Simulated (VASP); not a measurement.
# HfB2 (P6/mmm) in VASP: elastic constants with PBEsol

Aim: the elastic constants of HfB2 with PBEsol.

All numbers are computed with VASP 6.6.1; they aren't measurements. Logs are shortened: lines on timing, memory, paths and dates and some standing lists are left out, and cuts for length are marked.

## 1. The cell of the first run

The structure is hexagonal, space group P6/mmm (No. 191). Conventional cell: a = 3.128 Å, b = 3.128 Å, c = 3.446 Å, α = 90.00°, β = 90.00°, γ = 120.00°. Within 3.3 Å of Hf (site symmetry 6/mmm) lie 12 B at 2.50 Å and 6 Hf at 3.13 Å. Within 2.5 Å of B (site symmetry -6m2) lie 3 B at 1.81 Å and 6 Hf at 2.50 Å.

## 2. Elastic constants, PBEsol

INCAR reads:

```
SYSTEM = HfB2
PREC = Accurate ; ENCUT = 600
EDIFF = 1E-8 ; ISMEAR = 0
SIGMA = 0.1 ; LREAL = .False.
LASPH = .True. ; NELM = 60
ALGO = Normal ; ISIF = 3
LWAVE = .False. ; LCHARG = .False.
GGA = PS ; NBANDS = 15
IBRION = 6 ; NFREE = 2
POTIM = 0.015 ; NSW = 1
```

KPOINTS reads:

```
Automatic mesh
0
Gamma
  16 16 13
  0 0 0
```

POSCAR reads:

```
HfB2
1.0
    3.1278284967      0.0000000000      0.0000000000
   -1.5639142484      2.7087789368      0.0000000000
    0.0000000000      0.0000000000      3.4456064280
Hf B
1 2
Direct
    0.0000000000      0.0000000000      0.0000000000
    0.3333333333      0.6666666667      0.5000000000
    0.6666666667      0.3333333333      0.5000000000
```

Potentials or basis: VASP PAW PBE potentials, release 64 (Hf_pv, B).

Started as:

```
$ cat potpaw_PBE.64/Hf_pv/POTCAR potpaw_PBE.64/B/POTCAR > POTCAR
$ mpirun -np 1 vasp_std > vasp.out
```

OUTCAR:

```text
SYSTEM = HfB2
   PREC = Accurate
   ENCUT = 600
   EDIFF = 1E-8
   ISMEAR = 0
   LREAL = .False.
   LASPH = .True.
   NELM = 60
   ISIF = 3
   GGA = PS
   IBRION = 6
   NFREE = 2
   POTIM = 0.015
   NSW = 1

 ion  position               nearest neighbor table
   1  0.000  0.000  0.000-   2 2.50   3 2.50   2 2.50   3 2.50   3 2.50   3 2.50   2 2.50   2 2.50
                             3 2.50   3 2.50   2 2.50   2 2.50
   2  0.333  0.667  0.500-   3 1.81   3 1.81   3 1.81   1 2.50   1 2.50   1 2.50   1 2.50   1 2.50
                             1 2.50
   3  0.667  0.333  0.500-   2 1.81   2 1.81   2 1.81   1 2.50   1 2.50   1 2.50   1 2.50   1 2.50
                             1 2.50

  LATTYP: Found a hexagonal cell.
 ALAT       =     3.1278284967
 C/A-ratio  =     1.1015969807

  Lattice vectors:

 A1 = (   3.1278284967,   0.0000000000,   0.0000000000)
 A2 = (  -1.5639142484,   2.7087789368,   0.0000000000)
 A3 = (   0.0000000000,   0.0000000000,   3.4456064280)

Analysis of symmetry for initial positions (statically):
=====================================================================
 Subroutine PRICEL returns:
 Original cell was already a primitive cell.

 Routine SETGRP: Setting up the symmetry group for a
 hexagonal supercell.

 Subroutine GETGRP returns: Found 24 space group operations
 (whereof 24 operations were pure point group operations)
 out of a pool of 24 trial point group operations.

The static configuration has the point symmetry D_6h.

Analysis of symmetry for dynamics (positions and initial velocities):
=====================================================================
 Subroutine PRICEL returns:
 Original cell was already a primitive cell.

 Routine SETGRP: Setting up the symmetry group for a
 hexagonal supercell.

 Subroutine GETGRP returns: Found 24 space group operations
 (whereof 24 operations were pure point group operations)
[... 777 lines left out ...]
      4      -3.3684      2.00000
      5       0.7914      2.00000
      6       2.3483      2.00000
      7       3.9595      2.00000
      8       7.1937      2.00000
      9       7.8492      0.23119
     10       9.1032      0.00000
     11      13.8366      0.00000
     12      14.5844      0.00000
     13      14.8121      0.00000
     14      15.9824      0.00000
     15      17.8452      0.00000

 [... further k-points ...]
[... 5 lines left out ...]
  --------------------------------------------------------------------------------------
  -------------------------------------------------------------------------------------
  Total       -0.0293130     -0.0293130      0.0296423      0.0000000      0.0000000     -0.0000000
  in kB       -1.6087528     -1.6087528      1.6268256      0.0000000      0.0000000     -0.0000000
  external PRESSURE =      -0.5302267 kB  Pullay stress =       0.0000000 kB
[... 18 lines left out ...]
  FREE ENERGIE OF THE ION-ELECTRON SYSTEM (eV)
  ---------------------------------------------------
  free  energy   TOTEN  =       -27.8681278680 eV

  energy  without entropy=      -27.8669056259  energy(sigma->0) =      -27.86751675

 INTERNAL STRAIN TENSORS FROM STRAINED CELLS
 ============================================

 INTERNAL STRAIN TENSOR FOR ION    1 for displacements in x,y,z  (eV/Angst):
          X           Y           Z          XY          YZ          ZX
  --------------------------------------------------------------------------------
  x     0.00000    -0.00000    -0.00000     0.00000    -0.00000     0.00000
  y    -0.00000     0.00000     0.00000    -0.00000     0.00000     0.00000
  z     0.00000     0.00000     0.00000     0.00000     0.00000     0.00000

 INTERNAL STRAIN TENSORS FROM DISPLACED ATOMS
 ============================================

 INTERNAL STRAIN TENSOR FOR ION    1 for displacements in x,y,z  (eV/Angst):
          X           Y           Z          XY          YZ          ZX
  --------------------------------------------------------------------------------
  x     0.00000     0.00000     0.00000     0.00000     0.00000     0.00000
  y     0.00000     0.00000     0.00000     0.00000     0.00000     0.00000
  z     0.00000     0.00000     0.00000     0.00000     0.00000     0.00000

 INTERNAL STRAIN TENSOR FOR ION    3 for displacements in x,y,z  (eV/Angst):
          X           Y           Z          XY          YZ          ZX
  --------------------------------------------------------------------------------
  x     0.00000    -0.00000     0.00000    -0.71031     0.00000     0.00000
  y    -0.71031     0.71031     0.00000    -0.00000     0.00000     0.00000
  z     0.00000     0.00000     0.00000    -0.00000     0.00000     0.00000

 Eigenvectors and eigenvalues of the dynamical matrix
 ----------------------------------------------------

   1 f  =   24.765628 THz   155.607030 2PiTHz  826.092432 cm-1   102.422362 meV
             X         Y         Z           dx          dy          dz
      0.000000  0.000000  0.000000    -0.000000   -0.000000   -0.000000
     -0.000000  1.805853  1.722803    -0.595667    0.381025   -0.000000
      1.563914  0.902926  1.722803     0.595667   -0.381025    0.000000
[... 43 lines left out ...]
   9 f/i=    0.000674 THz     0.004236 2PiTHz    0.022491 cm-1     0.002788 meV
             X         Y         Z           dx          dy          dz
      0.000000  0.000000  0.000000     0.000000    0.000000   -0.944416
     -0.000000  1.805853  1.722803     0.000000    0.000000   -0.232464
      1.563914  0.902926  1.722803     0.000000    0.000000   -0.232464

--------------------------------------------------------------------------------------------------------

 ELASTIC MODULI CONTR FROM IONIC RELAXATION (kBar)
 Direction    XX          YY          ZZ          XY          YZ          ZX
 --------------------------------------------------------------------------------
 XX          -2.0412      2.0412     -0.0000      0.0000      0.0000      0.0000
 YY           2.0412     -2.0412      0.0000      0.0000      0.0000     -0.0000
 ZZ          -0.0000      0.0000     -0.0000      0.0000      0.0000      0.0000
 XY           0.0000      0.0000      0.0000     -2.0412      0.0000     -0.0000
 YZ           0.0000      0.0000      0.0000      0.0000      0.0000      0.0000
 ZX           0.0000     -0.0000      0.0000     -0.0000      0.0000     -0.0000
 --------------------------------------------------------------------------------

 TOTAL ELASTIC MODULI (kBar)
 Direction    XX          YY          ZZ          XY          YZ          ZX
 --------------------------------------------------------------------------------
 XX        6297.1266    637.2909   1327.9828     -0.0000     -0.0000      0.0000
 YY         637.2909   6297.1266   1327.9828     -0.0000      0.0000      0.0000
 ZZ        1327.9828   1327.9828   4787.4960     -0.0000      0.0000      0.0000
 XY          -0.0000     -0.0000     -0.0000   2829.9178      0.0000     -0.0000
 YZ          -0.0000      0.0000      0.0000      0.0000   2785.2929     -0.0000
 ZX           0.0000     -0.0000      0.0000      0.0000     -0.0000   2785.2931
 --------------------------------------------------------------------------------
```

OSZICAR:

```text
N       E                     dE             d eps       ncg     rms          rms(c)
DAV:   1     0.319151439166E+02    0.31915E+02   -0.87768E+03  6300   0.114E+03
DAV:   2    -0.284018105241E+02   -0.60317E+02   -0.56571E+02  8382   0.237E+02
DAV:   3    -0.300717807580E+02   -0.16700E+01   -0.16621E+01  8281   0.286E+01
[... 240 lines left out ...]
DAV:   3    -0.278681283555E+02    0.32346E-03   -0.60461E-04 12468   0.179E-01    0.746E-02
DAV:   4    -0.278681278796E+02    0.47588E-06   -0.91744E-05 13006   0.639E-02    0.276E-02
DAV:   5    -0.278681281656E+02   -0.28606E-06   -0.14242E-06 12544   0.965E-03    0.770E-03
DAV:   6    -0.278681278642E+02    0.30139E-06   -0.45103E-07 13433   0.507E-03    0.151E-03
DAV:   7    -0.278681278680E+02   -0.37458E-08   -0.37367E-08 10976   0.111E-03
  21 F= -.27868128E+02 E0= -.27867517E+02  d E =-.122224E-02
```

stdout:

```text
POSCAR found type information on POSCAR HfB
 POSCAR found :  2 types and       3 ions
 scaLAPACK will be used
 -----------------------------------------------------------------------------
|                                                                             |
|                                                                             |
|     You enforced a specific xc type in the INCAR file but a different       |
|     I HOPE YOU KNOW WHAT YOU ARE DOING!                                     |
[... 40 lines left out ...]
 Finite differences progress:
 bond charge predicted
 Finite differences progress:
 bond charge predicted
 Finite differences progress:
 bond charge predicted
 Finite differences progress:
 bond charge predicted
 Finite differences progress:
 bond charge predicted
 Finite differences progress:
 bond charge predicted
 Finite differences progress:
```

Wall time 47 min (1 thread of Oxide Virtual Turin-like, shared host); peak memory 0.87 GiB.

Results:

```
Voigt bulk modulus            : 266 GPa
Highest phonon frequency at Γ : 826 cm⁻¹
```

Phonon frequencies in cm⁻¹ (negative: imaginary):
```
              q point                    frequencies
(0.000, 0.000, 0.000)  0 0 0 452 452 478 543 826 826
```

Elastic tensor in Voigt notation (GPa, in the Cartesian axes of the cell as first typed):
```
630  64 133   0   0   0
 64 630 133   0   0   0
133 133 479   0   0   0
  0   0   0 279   0   0
  0   0   0   0 279   0
  0   0   0   0   0 283
```

Clamped-ion elastic tensor (GPa):
```
630  64 133   0   0   0
 64 630 133   0   0   0
133 133 479   0   0   0
  0   0   0 279   0   0
  0   0   0   0 279   0
  0   0   0   0   0 283
```

Caveat: the PAW data sets were made with another functional, which shifts forces and pressure a little; spin-orbit coupling is left out, which moves the levels of the heavy elements.
